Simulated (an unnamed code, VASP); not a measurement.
# One calculation of H4C5, two programs

```xyz
36
Lattice="7.9265 0.0000 0.0568 0.0000 5.9263 0.0000 -3.4891 0.0000 7.3539" Properties=species:S:1:pos:R:3 pbc="T T T"
H     0.8055    3.3645    6.1855
H     1.8873    0.4013    4.9021
H     3.6319    2.5618    1.2251
H     2.5500    5.5250    2.5086
H     0.1337    4.8963    4.3635
H     2.5591    1.9331    6.7240
H     4.3037    1.0300    3.0471
H     1.8782    3.9932    0.6866
H     6.6164    5.4120    2.4809
H    -0.4345    2.4489    1.2528
H    -2.1791    0.5143    4.9298
H     4.8719    3.4774    6.1578
H    -0.3633    1.1651    6.4764
H     3.0561    4.1283    4.6112
H     4.8006    4.7612    0.9343
H     1.3813    1.7980    2.7995
C     0.0023    3.0796    5.5059
C     2.6904    0.1165    5.5817
C     4.4350    2.8467    1.9048
C     1.7469    5.8099    1.8290
C    -0.3665    3.9364    4.4908
C     3.0593    0.9733    6.5968
C     4.8039    1.9899    2.9199
C     1.3780    4.9530    0.8138
C    -1.4122    3.5936    3.5956
C     7.5941    0.6305    0.1381
C     5.8495    2.3327    3.8151
C    -3.1568    5.2959    7.2725
C     6.1076    4.4561    2.6021
C     0.0743    1.4930    1.1316
C    -1.6703    1.4702    4.8086
C     4.3630    4.4334    6.2790
C    -0.6553    1.8362    5.6678
C     3.3480    4.7994    5.4198
C     5.0926    4.0901    1.7429
C     1.0893    1.1269    1.9908
```

Alike in both runs: functional PBE; dispersion D3(BJ); k mesh 4 × 4 × 4; occupations gaussian, width 0.1 eV; no spin polarisation.

The unnamed code relaxed the structure, and its values are those at the end. VASP's run is a single point on that final structure, the one shown.

|  | VASP | unnamed code |
| --- | --- | --- |
| version | VASP 6.6.1 | unnamed code |
| potentials or method | VASP PAW PBE potentials, release 64 (H, C) | scalar-relativistic, plane waves, PAW |
| plane-wave cutoff (eV) | 600 | 420 |
| valence electrons in the cell | 96 | 96 |

The unnamed code gave:

* gap on the k mesh at the Fermi level (eV): 3.04
* least direct gap on the mesh (eV): 3.13
* pressure (GPa): -0.2
* rms of the force components (eV/Å): 0.003

**Question.** Which values does VASP return?

**Answer.** gap on the k mesh at the Fermi level (eV): 3.04; least direct gap on the mesh (eV): 3.13; pressure (GPa): -0.2; rms of the force components (eV/Å): 0.014.

Cost of the runs:

|  | unnamed code | VASP |
| --- | --- | --- |
| wall time | 59 s | not given |
| run on | 8 threads | 1 core |
| processor | AMD EPYC 7R13 (Zen 3) | AMD EPYC 9R45 (Zen 5) |
| launch command | `dft run input.yaml --threads 8 --pin off --max-ram 22528MiB --backend cpu --events-out ev --progress --plain --runs-dir out` | `mpirun -np 1 vasp_std > vasp.out` |

Each run was timed once on a shared host, so it is rough. The unnamed code's time covers its whole relaxation, of 8 steps. The unnamed code was a development build.
